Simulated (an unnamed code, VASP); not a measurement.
# Two plane-wave programs on GaP

File INCAR:

```
PREC = Accurate
ENCUT = 520
EDIFF = 1E-6
ISMEAR = 0
SIGMA = 0.05
LREAL = F
LASPH = T
NELM = 100
ALGO = Normal
ISIF = 2
LWAVE = F
LCHARG = F
GGA = PE
NBANDS = 26
```

Contents of KPOINTS:

```
Automatic mesh
0
Gamma
  9 9 9
```

POSCAR

```
GaP
1.0
    2.1373166930      1.2339803681      6.4308101003
   -2.1373166930      1.2339803681      6.4308101003
    0.0000000000     -2.4679607361      6.4308101003
Ga P
2 2
Direct
    0.4353720000      0.4353720000      0.4353720000
    0.5646280000      0.5646280000      0.5646280000
    0.0573890000      0.0573890000      0.0573890000
    0.9426110000      0.9426110000      0.9426110000
```

Input for the unnamed code:

```yaml
crystal:
  lattice:
    - [2.137316693, 1.2339803681, 6.4308101003]
    - [-2.137316693, 1.2339803681, 6.4308101003]
    - [0.0, -2.4679607361, 6.4308101003]
  atoms:
    - { symbol: Ga, position: [0.435372, 0.435372, 0.435372] }
    - { symbol: Ga, position: [0.564628, 0.564628, 0.564628] }
    - { symbol: P, position: [0.057389, 0.057389, 0.057389] }
    - { symbol: P, position: [0.942611, 0.942611, 0.942611] }
basis:
  ecutwfc: 420
kpoints:
  mp_grid: { grid: [9, 9, 9] }
hamiltonian:
  xc: pbe
scf:
  occupations: { method: gaussian, width: 0.05 }
output:
  forces: true
  stress: true
  eigenvalues: true
```

Change from the starting cell: strain +0.1000 x Voigt [1, 1, 0, 0, 0, 0], atoms carried along.

Alike in both runs: task single point; functional PBE; k mesh 9 × 9 × 9; occupations gaussian, width 0.05 eV; no spin polarisation.

```csv
,VASP,unnamed code
version,VASP 6.6.1,unnamed code
potentials or method,"VASP PAW PBE potentials, release 64 (Ga_d, P)","scalar-relativistic, plane waves, PAW"
plane-wave cutoff (eV),520,420
valence electrons in the cell,36,36
```

|  | VASP | unnamed code | unnamed code less VASP |
| --- | --- | --- | --- |
| gap on the k mesh at the Fermi level (eV) | none | none | - |
| pressure (GPa) | -7.2 | -7.2 | -0.02 |
| traceless stress, the component that is largest in VASP (GPa) | 5.79 | 5.90 | +0.101 |
| rms of the force components (eV/Å) | 0.241 | 0.252 | +0.0113 |

Atom by atom the forces differ by 0.018 eV/Å (rms over components). A gap of «none» marks a metal or a gap that the smearing closes.
